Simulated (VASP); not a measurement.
# NaLiICl (P4/mmm) in VASP: single point with LDA

Aim: the single point of NaLiICl with LDA.

Program: VASP 6.6.1. These are calculated values, not measurements. Logs are shortened: lines on timing, memory, paths and dates and some standing lists are left out, and cuts for length are marked.

### 1 The cell of the first run

The structure is tetragonal, space group P4/mmm (No. 123). Conventional cell: a = 4.092 Å, b = 4.092 Å, c = 6.215 Å, α = 90.00°, β = 90.00°, γ = 90.00°. Within 3.8 Å of Na (site symmetry 4/mmm) lie 4 Cl at 2.89 Å and 2 I at 3.11 Å. Li (site symmetry 4/mmm) has 4 I at 2.89 Å and 2 Cl at 3.11 Å within 3.8 Å. I (site symmetry 4/mmm) has 4 Li at 2.89 Å and 2 Na at 3.11 Å within 3.8 Å. Cl (site symmetry 4/mmm) has 4 Na at 2.89 Å and 2 Li at 3.11 Å within 3.8 Å.

### 2 Single point, LDA

File INCAR:

```
SYSTEM = NaLiICl
ALGO = Normal
EDIFF = 1E-6
ENCUT = 750
GGA = CA
GGA_COMPAT = .FALSE.
ISIF = 2
ISMEAR = 0
LASPH = .TRUE.
LCHARG = .FALSE.
LREAL = .FALSE.
LWAVE = .FALSE.
NBANDS = 20
NELM = 120
PREC = Accurate
SIGMA = 0.1
```

File KPOINTS:

```
k-points
0
G
  4 4 4
  0 0 0
```

File POSCAR:

```
NaLiICl
1.0
    4.0916360000      0.0000000000      0.0000000000
    0.0000000000      4.0916360000      0.0000000000
    0.0000000000      0.0000000000      6.2153440000
Na Li I Cl
1 1 1 1
Direct
    0.5000000000      0.5000000000      0.5000000000
    0.0000000000      0.0000000000      0.0000000000
    0.5000000000      0.5000000000      0.0000000000
    0.0000000000      0.0000000000      0.5000000000
```

Potentials or basis: VASP PAW LDA potentials, release 64 (Na_pv, Li_sv, I, Cl).

On the command line:

```console
> cat potpaw_LDA.64/Na_pv/POTCAR potpaw_LDA.64/Li_sv/POTCAR potpaw_LDA.64/I/POTCAR potpaw_LDA.64/Cl/POTCAR > POTCAR
> mpirun -np 1 vasp_std > vasp.out
```

OUTCAR:

```text
SYSTEM = NaLiICl
   EDIFF = 1E-6
   ENCUT = 750
   GGA = CA
   ISIF = 2
   ISMEAR = 0
   LASPH = .TRUE.
   LREAL = .FALSE.
   NELM = 120
   PREC = Accurate

 ion  position               nearest neighbor table
   1  0.500  0.500  0.500-   3 3.11   3 3.11
   2  0.000  0.000  0.000-   3 2.89   3 2.89   3 2.89   3 2.89
   3  0.500  0.500  0.000-   2 2.89   2 2.89   2 2.89   2 2.89   1 3.11   1 3.11
   4  0.000  0.000  0.500-

  LATTYP: Found a simple tetragonal cell.
 ALAT       =     4.0916360000
 C/A-ratio  =     1.5190363952

  Lattice vectors:

 A1 = (   4.0916360000,   0.0000000000,   0.0000000000)
 A2 = (   0.0000000000,   4.0916360000,   0.0000000000)
 A3 = (   0.0000000000,   0.0000000000,   6.2153440000)

Analysis of symmetry for initial positions (statically):
=====================================================================
 Subroutine PRICEL returns:
 Original cell was already a primitive cell.

 Routine SETGRP: Setting up the symmetry group for a
 simple tetragonal supercell.

 Subroutine GETGRP returns: Found 16 space group operations
 (whereof 16 operations were pure point group operations)
 out of a pool of 16 trial point group operations.

The static configuration has the point symmetry D_4h.

Analysis of symmetry for dynamics (positions and initial velocities):
=====================================================================
 Subroutine PRICEL returns:
 Original cell was already a primitive cell.

 Routine SETGRP: Setting up the symmetry group for a
 simple tetragonal supercell.

 Subroutine GETGRP returns: Found 16 space group operations
 (whereof 16 operations were pure point group operations)
 out of a pool of 16 trial point group operations.

The dynamic configuration has the point symmetry D_4h.

 Subroutine INISYM returns: Found 16 space group operations
 (whereof 16 operations are pure point group operations),
 and found     1 'primitive' translations

----------------------------------------------------------------------------------------

                                     Primitive cell

  volume of cell :     104.0541

  direct lattice vectors                    reciprocal lattice vectors
     4.091636000  0.000000000  0.000000000     0.244401017  0.000000000  0.000000000
     0.000000000  4.091636000  0.000000000     0.000000000  0.244401017  0.000000000
     0.000000000  0.000000000  6.215344000     0.000000000  0.000000000  0.160892140

  length of vectors
     4.091636000  4.091636000  6.215344000     0.244401017  0.244401017  0.160892140

  position of ions in fractional coordinates (direct lattice)
     0.500000000  0.500000000  0.500000000
     0.000000000  0.000000000  0.000000000
     0.500000000  0.500000000  0.000000000
     0.000000000  0.000000000  0.500000000

  ion indices of the primitive-cell ions
   primitive index   ion index
                 1           1
                 2           2
                 3           3
                 4           4

----------------------------------------------------------------------------------------

 KPOINTS: k-points

Automatic generation of k-mesh.
 Grid dimensions read from file:
 generate k-points for:    4    4    4

 Generating k-lattice:

  Cartesian coordinates                     Fractional coordinates (reciprocal lattice)
     0.061100254  0.000000000  0.000000000     0.250000000  0.000000000  0.000000000
     0.000000000  0.061100254  0.000000000     0.000000000  0.250000000  0.000000000
     0.000000000  0.000000000  0.040223035     0.000000000  0.000000000  0.250000000

  Length of vectors
     0.061100254  0.061100254  0.040223035

  Shift w.r.t. Gamma in fractional coordinates (k-lattice)
     0.000000000  0.000000000  0.000000000

 Subroutine IBZKPT returns following result:
 ===========================================

 Found     18 irreducible k-points:

 Following reciprocal coordinates:
            Coordinates               Weight
  0.000000  0.000000  0.000000      1.000000
  0.250000  0.000000  0.000000      4.000000
  0.500000  0.000000  0.000000      2.000000
  0.250000  0.250000  0.000000      4.000000
  0.500000  0.250000  0.000000      4.000000
  0.500000  0.500000  0.000000      1.000000
[... 10 lines left out ...]
  0.500000  0.250000  0.500000      4.000000
  0.500000  0.500000  0.500000      1.000000
   k-points           NKPTS =     18   k-points in BZ     NKDIM =     18   number of bands    NBANDS=     20
   number of dos      NEDOS =    301   number of ions     NIONS =      4
   total plane-waves  NPLWV =  89600
   dimension x,y,z NGX =    40 NGY =   40 NGZ =   56
   dimension x,y,z NGXF=    80 NGYF=   80 NGZF=  112
   ions per type =               1   1   1   1
   NGX,Y,Z   is equivalent  to a cutoff of  16.25, 16.25, 14.98 a.u.
   NGXF,Y,Z  is equivalent  to a cutoff of  32.50, 32.50, 29.96 a.u.
 SYSTEM =  NaLiICl
   PREC   = accura    normal or accurate (medium, high low for compatibility)
   ISTART =      0    job   : 0-new  1-cont  2-samecut
   ICHARG =      2    charge: 1-file 2-atom 10-const
   ISPIN  =      1    spin polarized calculation?
   LNONCOLLINEAR =      F non collinear calculations
   LSORBIT =      F    spin-orbit coupling
   LASPH  =      T    aspherical Exc in radial PAW
   ENCUT  =  750.0 eV  55.12 Ry    7.42 a.u.   9.14  9.14 13.88*2*pi/ulx,y,z
   NELM   =    120;   NELMIN=  2; NELMDL= -5     # of ELM steps
   EDIFF  = 0.1E-05   stopping-criterion for ELM
   LREAL  =      F    real-space projection
   EDIFFG = 0.1E-04   stopping-criterion for IOM
   NSW    =      0    number of steps for IOM
   IBRION =     -1    ionic relax: 0-MD 1-quasi-New 2-CG
   NFREE  =      0    steps in history (QN), initial steepest desc. (CG)
   ISIF   =      2    stress and relaxation
   ISYM   =      2    0-nonsym 1-usesym 2-fastsym
   POTIM  = 0.5000    time-step for ionic-motion
   TEBEG  =    0.0;   TEEND  =   0.0 temperature during run
   PSTRESS=    0.0 pullay stress
   NELECT =      24.0000    total number of electrons
   NUPDOWN=      -1.0000    fix difference up-down
   EMIN   =  10.00;   EMAX   =-10.00  energy-range for DOS
   EFERMI =   0.00;   METHOD = LEGACY
   ISMEAR =     0;   SIGMA  =   0.10  broadening in eV -4-tet -1-fermi 0-gaus
   EFERMI_NEDOS =   21; number of points for ismear=-14 and -15
   IALGO  =     38    algorithm
   IMIX   =      4    mixing-type and parameters
     AMIX     =   0.40;   BMIX     =  1.00
     AMIX_MAG =   1.60;   BMIX_MAG =  1.00
  volume/ion in A,a.u.               =      26.01       175.55
  Fermi-wavevector in a.u.,A,eV,Ry     =   1.003981  1.897249 13.714373  1.007978
  Thomas-Fermi vector in A             =   2.136568
   LORBIT       =      0    0 simple, 1 ext, 2 COOP (PROOUT), +10 PAW based schemes
   GGA     = CA    functional components
   LHFCALC =     F    Hartree Fock is set to
   AEXX    =    0.0000 exact exchange contribution
   IVDW    =     0    specifies the selected vdW correction
   LEPSILON=     F    determine dielectric tensor
   LRPA    =     F    only Hartree local field effects (RPA)
 non-spin polarized calculation
 Gauss-broadening in eV      SIGMA  =   0.10
  energy-cutoff  :      750.00
  volume of cell :      104.05
 maximum number of plane-waves:      4876
 NGX is ok and might be reduce to    40

 number of electron      23.9999995 magnetization

 Free energy of the ion-electron system (eV)
  ---------------------------------------------------
  ext. energy  EPLUGINS =         0.00000000
  ---------------------------------------------------
  free energy    TOTEN  =       -13.63002296 eV

  energy without entropy =      -13.63002296  energy(sigma->0) =      -13.63002296

 E-fermi :   1.1504     XC(G=0):  -8.3665

 val. band max:        0.6334091195   @ k =   0.5000   0.0000   0.5000
 cond. band min:       4.4863191655   @ k =   0.0000   0.0000   0.0000
 fundamental gap:      3.8529100460
 Fermi energy:         1.1503633804

 k-point     1 :       0.0000    0.0000    0.0000
  band No.  band energies     occupation
      1     -43.5405      2.00000
      2     -21.2573      2.00000
      3     -21.2123      2.00000
      4     -21.2123      2.00000
      5     -12.3266      2.00000
      6     -10.6951      2.00000
[... 12 lines left out ...]
     19       9.8797      0.00000
     20      11.2106      0.00000

 k-point     2 :       0.2500    0.0000    0.0000
  band No.  band energies     occupation
      1     -43.5404      2.00000
      2     -21.2569      2.00000
      3     -21.2180      2.00000
      4     -21.2116      2.00000
      5     -12.2621      2.00000
      6     -10.5961      2.00000
[... 12 lines left out ...]
     19       9.8820      0.00000
     20      10.3787      0.00000

 k-point     3 :       0.5000    0.0000    0.0000
  band No.  band energies     occupation
      1     -43.5403      2.00000
      2     -21.2565      2.00000
      3     -21.2238      2.00000
      4     -21.2110      2.00000
      5     -12.1958      2.00000
      6     -10.4903      2.00000
[... 12 lines left out ...]
     19       9.5220      0.00000
     20      10.9453      0.00000

 k-point     4 :       0.2500    0.2500    0.0000
  band No.  band energies     occupation
      1     -43.5403      2.00000
      2     -21.2565      2.00000
      3     -21.2174      2.00000
      4     -21.2161      2.00000
      5     -12.2144      2.00000
      6     -10.4801      2.00000
[... 12 lines left out ...]
     19       9.9867      0.00000
     20      10.5796      0.00000

 k-point     5 :       0.5000    0.2500    0.0000
  band No.  band energies     occupation
      1     -43.5402      2.00000
      2     -21.2562      2.00000
      3     -21.2218      2.00000
      4     -21.2154      2.00000
      5     -12.1657      2.00000
      6     -10.3550      2.00000
[... 12 lines left out ...]
     19      10.1411      0.00000
     20      10.8471      0.00000

 k-point     6 :       0.5000    0.5000    0.0000
  band No.  band energies     occupation
      1     -43.5401      2.00000
      2     -21.2558      2.00000
      3     -21.2199      2.00000
      4     -21.2199      2.00000
      5     -12.1351      2.00000
      6     -10.2080      2.00000
[... 12 lines left out ...]
     19      10.7424      0.00000
     20      12.5011      0.00000

 k-point     7 :       0.0000    0.0000    0.2500
  band No.  band energies     occupation
      1     -43.5405      2.00000
      2     -21.2575      2.00000
      3     -21.2123      2.00000
      4     -21.2123      2.00000
      5     -12.3178      2.00000
      6     -10.7068      2.00000
[... 12 lines left out ...]
     19      10.1529      0.00000
     20      10.1529      0.00000
[... 139 lines left out ...]
 k-point    14 :       0.2500    0.0000    0.5000
  band No.  band energies     occupation
      1     -43.5404      2.00000
      2     -21.2574      2.00000
      3     -21.2180      2.00000
      4     -21.2116      2.00000
      5     -12.2529      2.00000
      6     -10.6008      2.00000
[... 12 lines left out ...]
     19       9.0680      0.00000
     20      10.3121      0.00000

 k-point    15 :       0.5000    0.0000    0.5000
  band No.  band energies     occupation
      1     -43.5403      2.00000
      2     -21.2570      2.00000
      3     -21.2237      2.00000
      4     -21.2109      2.00000
      5     -12.1955      2.00000
      6     -10.4741      2.00000
[... 12 lines left out ...]
     19       9.9017      0.00000
     20      10.2696      0.00000

 k-point    16 :       0.2500    0.2500    0.5000
  band No.  band energies     occupation
      1     -43.5403      2.00000
      2     -21.2570      2.00000
      3     -21.2174      2.00000
      4     -21.2160      2.00000
      5     -12.2099      2.00000
      6     -10.4754      2.00000
[... 12 lines left out ...]
     19       9.2177      0.00000
     20      10.0929      0.00000

 k-point    17 :       0.5000    0.2500    0.5000
  band No.  band energies     occupation
      1     -43.5402      2.00000
      2     -21.2566      2.00000
      3     -21.2218      2.00000
      4     -21.2154      2.00000
      5     -12.1659      2.00000
      6     -10.3398      2.00000
[... 12 lines left out ...]
     19       9.3303      0.00000
     20      10.1264      0.00000

 k-point    18 :       0.5000    0.5000    0.5000
  band No.  band energies     occupation
      1     -43.5401      2.00000
      2     -21.2562      2.00000
      3     -21.2198      2.00000
      4     -21.2198      2.00000
      5     -12.1356      2.00000
      6     -10.1941      2.00000
[... 12 lines left out ...]
     19       9.4971      0.00000
     20       9.5133      0.00000

------------------------ aborting loop because EDIFF is reached ----------------------------------------

  FORCE on cell =-STRESS in cart. coord.  units (eV):
  Direction    XX          YY          ZZ          XY          YZ          ZX
  --------------------------------------------------------------------------------------
  -------------------------------------------------------------------------------------
  Total       -1.5282423     -1.5282423     -1.4771706      0.0000000      0.0000000      0.0000000
  in kB      -23.5311771    -23.5311771    -22.7447975      0.0000000      0.0000000      0.0000000
  external PRESSURE =     -23.2690506 kB  Pullay stress =       0.0000000 kB

 VOLUME and BASIS-vectors are now :
 -----------------------------------------------------------------------------
  energy-cutoff  :      750.00
  volume of cell :      104.05
      direct lattice vectors                 reciprocal lattice vectors
     4.091636000  0.000000000  0.000000000     0.244401017  0.000000000  0.000000000
     0.000000000  4.091636000  0.000000000     0.000000000  0.244401017  0.000000000
     0.000000000  0.000000000  6.215344000     0.000000000  0.000000000  0.160892140

 POSITION                                       TOTAL-FORCE (eV/Angst)
 -----------------------------------------------------------------------------------
      2.04582      2.04582      3.10767         0.000000      0.000000      0.000000
      0.00000      0.00000      0.00000         0.000000      0.000000      0.000000
      2.04582      2.04582      0.00000         0.000000      0.000000      0.000000
      0.00000      0.00000      3.10767         0.000000      0.000000      0.000000
 -----------------------------------------------------------------------------------
    total drift:                               -0.000000      0.000000     -0.000000

  FREE ENERGIE OF THE ION-ELECTRON SYSTEM (eV)
  ---------------------------------------------------
  free  energy   TOTEN  =       -13.6300229571 eV

  energy  without entropy=      -13.6300229571  energy(sigma->0) =      -13.63002296
```

Run time: 37 s. Hardware: 1 thread of Intel Xeon (Emerald Rapids), shared host; peak memory 0.26 GiB.

Results:

```yaml
Free_energy: -13.6300 eV
Pressure: -2.3 GPa
Band_gap_on_the_k_mesh: 3.85 eV (least direct gap 4.15 eV)
```

Caveat: spin-orbit coupling is left out, which moves the levels of the heavy elements. A k mesh can miss the band edges.
